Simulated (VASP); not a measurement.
# BaTiO3 (Amm2) in VASP: a series of runs

BaTiO3 is run at these levels: PBEsol; tasks: single point.

All numbers are computed with VASP 6.6.1; they aren't measurements. Logs are shortened: lines on timing, memory, paths and dates and some standing lists are left out, and cuts for length are marked.

## (1) The cell of the first run

It takes space group Amm2 (No. 38, orthorhombic). Conventional cell: a = 3.986 Å, b = 5.674 Å, c = 5.690 Å, α = 90.00°, β = 90.00°, γ = 90.00°. Ba (site symmetry mm2) has 12 O at 2.77 to 2.92 Å and 8 Ti at 3.42 to 3.53 Å within 3.7 Å. Ti (site symmetry mm2) has 6 O at 1.93 to 2.09 Å within 2.6 Å. Within 2.6 Å of O (site symmetry m) lie 2 Ti at 1.93 to 2.09 Å. O (site symmetry mm2) has 2 Ti at 2.00 Å within 2.6 Å.

## (2) Single point, PBEsol

INCAR

```
SYSTEM = BaTiO3
ALGO = Normal
EDIFF = 1E-6
ENCUT = 600
GGA = PS
GGA_COMPAT = .FALSE.
ISIF = 2
ISMEAR = 0
LASPH = .TRUE.
LCHARG = .FALSE.
LREAL = .FALSE.
LWAVE = .FALSE.
NBANDS = 28
NELM = 120
PREC = Accurate
SIGMA = 0.1
```

KPOINTS

```
k-points
0
G
  9 9 9
  0 0 0
```

POSCAR

```
BaTiO3
1.0
    3.9855000000      0.0000000000      0.0000000000
    0.0000000000      2.8369000000      2.8451500000
    0.0000000000     -2.8369000000      2.8451500000
Ba Ti O
1 1 3
Direct
    0.0000000000      0.0000000000      0.0000000000
    0.5000000000      0.5124000000      0.5124000000
    0.5000000000      0.9918400000      0.5052400000
    0.5000000000      0.5052400000      0.9918400000
    0.0000000000      0.4874000000      0.4874000000
```

Potentials or basis: VASP PAW PBE potentials, release 64 (Ba_sv, Ti_sv, O).

Run with:

```bash
$ cat potpaw_PBE.64/Ba_sv/POTCAR potpaw_PBE.64/Ti_sv/POTCAR potpaw_PBE.64/O/POTCAR > POTCAR
$ mpirun -np 1 vasp_std > vasp.out
```

OUTCAR:

```text
SYSTEM = BaTiO3
   EDIFF = 1E-6
   ENCUT = 600
   GGA = PS
   ISIF = 2
   ISMEAR = 0
   LASPH = .TRUE.
   LREAL = .FALSE.
   NELM = 120
   PREC = Accurate

 ion  position               nearest neighbor table
   1  0.000  0.000  0.000-   5 2.77   4 2.81   3 2.81   3 2.81   4 2.81   5 2.84   5 2.84   4 2.84
                             3 2.84   3 2.84   4 2.84   5 2.92   2 3.42   2 3.42   2 3.47   2 3.47
   2  0.500  0.512  0.512-   3 1.93   4 1.93   5 2.00   5 2.00   3 2.09   4 2.09   1 3.42   1 3.42
                             1 3.47   1 3.47   1 3.47   1 3.47   1 3.53   1 3.53
   3  0.500  0.992  0.505-   2 1.93   2 2.09   1 2.81   1 2.81   1 2.84   1 2.84
   4  0.500  0.505  0.992-   2 1.93   2 2.09   1 2.81   1 2.81   1 2.84   1 2.84
   5  0.000  0.487  0.487-   2 2.00   2 2.00   1 2.77   1 2.84   1 2.84   1 2.92

  LATTYP: Found a base centered orthorhombic cell.
 ALAT       =     5.6738000000
 B/A-ratio  =     1.0029081039
 C/A-ratio  =     0.7024392823

  Lattice vectors:

 A1 = (   0.0000000000,   2.8369000000,  -2.8451500000)
 A2 = (   0.0000000000,   2.8369000000,   2.8451500000)
 A3 = (   3.9855000000,   0.0000000000,   0.0000000000)

Analysis of symmetry for initial positions (statically):
=====================================================================
 Subroutine PRICEL returns:
 Original cell was already a primitive cell.

 Routine SETGRP: Setting up the symmetry group for a
 base centered orthorhombic supercell.

 Subroutine GETGRP returns: Found  4 space group operations
 (whereof  4 operations were pure point group operations)
 out of a pool of  8 trial point group operations.

The static configuration has the point symmetry C_2v.

Analysis of symmetry for dynamics (positions and initial velocities):
=====================================================================
 Subroutine PRICEL returns:
 Original cell was already a primitive cell.

 Routine SETGRP: Setting up the symmetry group for a
 base centered orthorhombic supercell.

 Subroutine GETGRP returns: Found  4 space group operations
 (whereof  4 operations were pure point group operations)
 out of a pool of  8 trial point group operations.

The dynamic configuration has the point symmetry C_2v.

 Subroutine INISYM returns: Found  4 space group operations
 (whereof  4 operations are pure point group operations),
 and found     1 'primitive' translations

----------------------------------------------------------------------------------------

                                     Primitive cell

  volume of cell :      64.3372

  direct lattice vectors                    reciprocal lattice vectors
     3.985500000  0.000000000  0.000000000     0.250909547  0.000000000  0.000000000
     0.000000000  2.836900000  2.845150000     0.000000000  0.176248722  0.175737659
     0.000000000 -2.836900000  2.845150000     0.000000000 -0.176248722  0.175737659

  length of vectors
     3.985500000  4.017820321  4.017820321     0.250909547  0.248892219  0.248892219

  position of ions in fractional coordinates (direct lattice)
     0.000000000  0.000000000  0.000000000
     0.500000000  0.512400000  0.512400000
     0.500000000  0.991840000  0.505240000
     0.500000000  0.505240000  0.991840000
     0.000000000  0.487400000  0.487400000

  ion indices of the primitive-cell ions
   primitive index   ion index
                 1           1
                 2           2
                 3           3
                 4           4
                 5           5

----------------------------------------------------------------------------------------

 KPOINTS: k-points

Automatic generation of k-mesh.
 Grid dimensions read from file:
 generate k-points for:    9    9    9

 Generating k-lattice:

  Cartesian coordinates                     Fractional coordinates (reciprocal lattice)
     0.027878839  0.000000000  0.000000000     0.111111111  0.000000000  0.000000000
     0.000000000  0.019583191  0.019526407     0.000000000  0.111111111 -0.000000000
     0.000000000 -0.019583191  0.019526407     0.000000000 -0.000000000  0.111111111

  Length of vectors
     0.027878839  0.027654691  0.027654691

  Shift w.r.t. Gamma in fractional coordinates (k-lattice)
     0.000000000  0.000000000  0.000000000

 Subroutine IBZKPT returns following result:
 ===========================================

 Found    125 irreducible k-points:

 Following reciprocal coordinates:
            Coordinates               Weight
  0.000000  0.000000  0.000000      1.000000
  0.111111  0.000000  0.000000      2.000000
  0.222222  0.000000  0.000000      2.000000
  0.333333  0.000000  0.000000      2.000000
  0.444444  0.000000  0.000000      2.000000
  0.000000  0.111111  0.000000      4.000000
[... 16 lines left out ...]
  0.222222  0.444444  0.000000      8.000000
  0.333333  0.444444  0.000000      8.000000
 [... further k-points ...]
   k-points           NKPTS =    125   k-points in BZ     NKDIM =    125   number of bands    NBANDS=     28
   number of dos      NEDOS =    301   number of ions     NIONS =      5
   total plane-waves  NPLWV =  32768
   dimension x,y,z NGX =    32 NGY =   32 NGZ =   32
   dimension x,y,z NGXF=    64 NGYF=   64 NGZF=   64
   ions per type =               1   1   3
   NGX,Y,Z   is equivalent  to a cutoff of  13.35, 13.24, 13.24 a.u.
   NGXF,Y,Z  is equivalent  to a cutoff of  26.70, 26.48, 26.48 a.u.
 SYSTEM =  BaTiO3
   PREC   = accura    normal or accurate (medium, high low for compatibility)
   ISTART =      0    job   : 0-new  1-cont  2-samecut
   ICHARG =      2    charge: 1-file 2-atom 10-const
   ISPIN  =      1    spin polarized calculation?
   LNONCOLLINEAR =      F non collinear calculations
   LSORBIT =      F    spin-orbit coupling
   LASPH  =      T    aspherical Exc in radial PAW
   ENCUT  =  600.0 eV  44.10 Ry    6.64 a.u.   7.96  8.02  8.02*2*pi/ulx,y,z
   NELM   =    120;   NELMIN=  2; NELMDL= -5     # of ELM steps
   EDIFF  = 0.1E-05   stopping-criterion for ELM
   LREAL  =      F    real-space projection
   EDIFFG = 0.1E-04   stopping-criterion for IOM
   NSW    =      0    number of steps for IOM
   IBRION =     -1    ionic relax: 0-MD 1-quasi-New 2-CG
   NFREE  =      0    steps in history (QN), initial steepest desc. (CG)
   ISIF   =      2    stress and relaxation
   ISYM   =      2    0-nonsym 1-usesym 2-fastsym
   POTIM  = 0.5000    time-step for ionic-motion
   TEBEG  =    0.0;   TEEND  =   0.0 temperature during run
   PSTRESS=    0.0 pullay stress
   NELECT =      40.0000    total number of electrons
   NUPDOWN=      -1.0000    fix difference up-down
   EMIN   =  10.00;   EMAX   =-10.00  energy-range for DOS
   EFERMI =   0.00;   METHOD = LEGACY
   ISMEAR =     0;   SIGMA  =   0.10  broadening in eV -4-tet -1-fermi 0-gaus
   EFERMI_NEDOS =   21; number of points for ismear=-14 and -15
   IALGO  =     38    algorithm
   IMIX   =      4    mixing-type and parameters
     AMIX     =   0.40;   BMIX     =  1.00
     AMIX_MAG =   1.60;   BMIX_MAG =  1.00
  volume/ion in A,a.u.               =      12.87        86.83
  Fermi-wavevector in a.u.,A,eV,Ry     =   1.397250  2.640420 26.562762  1.952308
  Thomas-Fermi vector in A             =   2.520525
   LORBIT       =      0    0 simple, 1 ext, 2 COOP (PROOUT), +10 PAW based schemes
   GGA     = PS    functional components
   LHFCALC =     F    Hartree Fock is set to
   AEXX    =    0.0000 exact exchange contribution
   IVDW    =     0    specifies the selected vdW correction
   LEPSILON=     F    determine dielectric tensor
   LRPA    =     F    only Hartree local field effects (RPA)
 non-spin polarized calculation
 Gauss-broadening in eV      SIGMA  =   0.10
  energy-cutoff  :      600.00
  volume of cell :       64.34
 maximum number of plane-waves:      2186
 NGX is ok and might be reduce to    32

 number of electron      39.9999992 magnetization

 Free energy of the ion-electron system (eV)
  ---------------------------------------------------
  ext. energy  EPLUGINS =         0.00000000
  ---------------------------------------------------
  free energy    TOTEN  =       -41.98274188 eV

  energy without entropy =      -41.98274188  energy(sigma->0) =      -41.98274188

 E-fermi :   4.1749     XC(G=0): -11.4948

 val. band max:        3.6152352721   @ k =   0.4444   0.4444   0.4444
 cond. band min:       5.4660318843   @ k =   0.0000   0.0000   0.0000
 fundamental gap:      1.8507966123
 Fermi energy:         4.1749160095

 k-point     1 :       0.0000    0.0000    0.0000
  band No.  band energies     occupation
      1     -52.6425      2.00000
      2     -28.9823      2.00000
      3     -28.9807      2.00000
      4     -28.9654      2.00000
      5     -21.1120      2.00000
      6     -13.1437      2.00000
[... 20 lines left out ...]
     27       8.6188      0.00000
     28      10.7900      0.00000

 k-point     2 :       0.1111    0.0000    0.0000
  band No.  band energies     occupation
      1     -52.6424      2.00000
      2     -28.9821      2.00000
      3     -28.9805      2.00000
      4     -28.9720      2.00000
      5     -21.0977      2.00000
      6     -13.1481      2.00000
[... 20 lines left out ...]
     27       8.8616      0.00000
     28      11.0958      0.00000

 k-point     3 :       0.2222    0.0000    0.0000
  band No.  band energies     occupation
      1     -52.6420      2.00000
      2     -28.9888      2.00000
      3     -28.9815      2.00000
      4     -28.9797      2.00000
      5     -21.0610      2.00000
      6     -13.1943      2.00000
[... 20 lines left out ...]
     27       9.4711      0.00000
     28      11.9415      0.00000

 k-point     4 :       0.3333    0.0000    0.0000
  band No.  band energies     occupation
      1     -52.6417      2.00000
      2     -29.0075      2.00000
      3     -28.9807      2.00000
      4     -28.9790      2.00000
      5     -21.0186      2.00000
      6     -13.2891      2.00000
[... 578 lines left out ...]
     27      11.2486      0.00000
     28      11.9988      0.00000

 k-point    23 :       0.2222    0.4444    0.0000
  band No.  band energies     occupation
      1     -52.6411      2.00000
      2     -29.0301      2.00000
      3     -28.9862      2.00000
      4     -28.9786      2.00000
      5     -20.9632      2.00000
      6     -13.1558      2.00000
[... 20 lines left out ...]
     27      11.9282      0.00000
     28      12.3349      0.00000

 k-point    24 :       0.3333    0.4444    0.0000
  band No.  band energies     occupation
      1     -52.6407      2.00000
      2     -29.0289      2.00000
      3     -29.0045      2.00000
      4     -28.9780      2.00000
      5     -20.9351      2.00000
      6     -12.9652      2.00000
[... 20 lines left out ...]
     27      11.8449      0.00000
     28      12.9575      0.00000

 [... further k-points ...]

------------------------ aborting loop because EDIFF is reached ----------------------------------------

  FORCE on cell =-STRESS in cart. coord.  units (eV):
  Direction    XX          YY          ZZ          XY          YZ          ZX
  --------------------------------------------------------------------------------------
  -------------------------------------------------------------------------------------
  Total       -0.8652709     -0.8092918     -1.0612251      0.0000000      0.0000000      0.0000000
  in kB      -21.5476877    -20.1536510    -26.4274994      0.0000000      0.0000000      0.0000000
  external PRESSURE =     -22.7096127 kB  Pullay stress =       0.0000000 kB

 VOLUME and BASIS-vectors are now :
 -----------------------------------------------------------------------------
  energy-cutoff  :      600.00
  volume of cell :       64.34
      direct lattice vectors                 reciprocal lattice vectors
     3.985500000  0.000000000  0.000000000     0.250909547  0.000000000  0.000000000
     0.000000000  2.836900000  2.845150000     0.000000000  0.176248722  0.175737659
     0.000000000 -2.836900000  2.845150000     0.000000000 -0.176248722  0.175737659

 POSITION                                       TOTAL-FORCE (eV/Angst)
 -----------------------------------------------------------------------------------
      0.00000      0.00000      0.00000         0.000000      0.000000      0.154307
      1.99275      0.00000      2.91571         0.000000      0.000000      0.181693
      1.99275      1.38044      4.25942         0.000000     -0.011019     -0.278454
      1.99275     -1.38044      4.25942         0.000000      0.011019     -0.278454
      0.00000      0.00000      2.77345         0.000000      0.000000      0.220908
 -----------------------------------------------------------------------------------
    total drift:                                0.000000      0.000001     -0.000706

  FREE ENERGIE OF THE ION-ELECTRON SYSTEM (eV)
  ---------------------------------------------------
  free  energy   TOTEN  =       -41.9827418802 eV

  energy  without entropy=      -41.9827418802  energy(sigma->0) =      -41.98274188
```

Run time: 3.3 min. Hardware: 1 thread of Oxide Virtual Turin-like, shared host; peak memory 0.35 GiB.

What came out:

- Free energy: -41.9827 eV
- Pressure: -2.3 GPa
- Largest force: 0.279 eV/Å
- Band gap on the k mesh: 1.85 eV (least direct gap 2.01 eV)

Forces in eV/Å, atoms in the order of the input:
```
Ba   0.000  0.000  0.154
Ti   0.000  0.000  0.182
O    0.000 -0.011 -0.278
O    0.000  0.011 -0.278
O    0.000  0.000  0.221
```

Stress tensor (GPa, compression positive):
```
-2.15  0.00  0.00
 0.00 -2.02  0.00
 0.00  0.00 -2.64
```

Levels at points of the mesh, in eV from the valence-band top:
| k point | band 17 | band 18 | band 19 | band 20 | band 21 | band 22 | band 23 | band 24 |
| --- | --- | --- | --- | --- | --- | --- | --- | --- |
| (0.00, 0.00, 0.00) | -1.06 | -0.31 | -0.20 | -0.16 | 1.85 | 1.92 | 2.08 | 4.09 |

Caveat: the PAW data sets were made with another functional, which shifts forces and pressure a little; spin-orbit coupling is left out, which moves the levels of the heavy elements. A k mesh can miss the band edges.

## (3) Single point, PBEsol

INCAR

```
SYSTEM = BaTiO3
PREC = Accurate
ENCUT = 600
EDIFF = 1E-6
ISMEAR = 0
SIGMA = 0.1
LREAL = .False.
LASPH = .True.
NELM = 120
ALGO = Normal
ISIF = 2
LWAVE = .False.
LCHARG = .False.
GGA = PS
NBANDS = 28
GGA_COMPAT = .False.
```

KPOINTS

```
regular mesh
0
Gamma
  11 11 11
  0 0 0
```

POSCAR is that of step 2.

Potentials or basis: VASP PAW PBE potentials, release 64 (Ba_sv, Ti_sv, O).

Run with:

```bash
$ cat potpaw_PBE.64/Ba_sv/POTCAR potpaw_PBE.64/Ti_sv/POTCAR potpaw_PBE.64/O/POTCAR > POTCAR
$ mpirun -np 1 vasp_std > vasp.out
```

Run time: 5.4 min. Hardware: 1 thread of Oxide Virtual Turin-like, shared host; peak memory 0.51 GiB.

Results (log left out):

```yaml
Free_energy: -41.9827 eV
Pressure: -2.3 GPa
Largest_force: 0.279 eV/Å
Band_gap_on_the_k_mesh: 1.84 eV (least direct gap 2.01 eV)
```

Forces on the atoms (eV/Å):
```
Ba   0.000  0.000  0.154
Ti   0.000  0.000  0.182
O    0.000 -0.011 -0.279
O    0.000  0.011 -0.279
O    0.000  0.000  0.221
```

Stress tensor (GPa, compression positive):
```
-2.15  0.00  0.00
 0.00 -2.01  0.00
 0.00  0.00 -2.64
```

Levels at points of the mesh, in eV from the valence-band top:
| k point | band 17 | band 18 | band 19 | band 20 | band 21 | band 22 | band 23 | band 24 |
| --- | --- | --- | --- | --- | --- | --- | --- | --- |
| (0.00, 0.00, 0.00) | -1.08 | -0.33 | -0.22 | -0.17 | 1.84 | 1.90 | 2.06 | 4.07 |

Caveat: the PAW data sets were made with another functional, which shifts forces and pressure a little; spin-orbit coupling is left out, which moves the levels of the heavy elements. A hybrid or GW would open this gap; PBEsol tends to underestimate it.
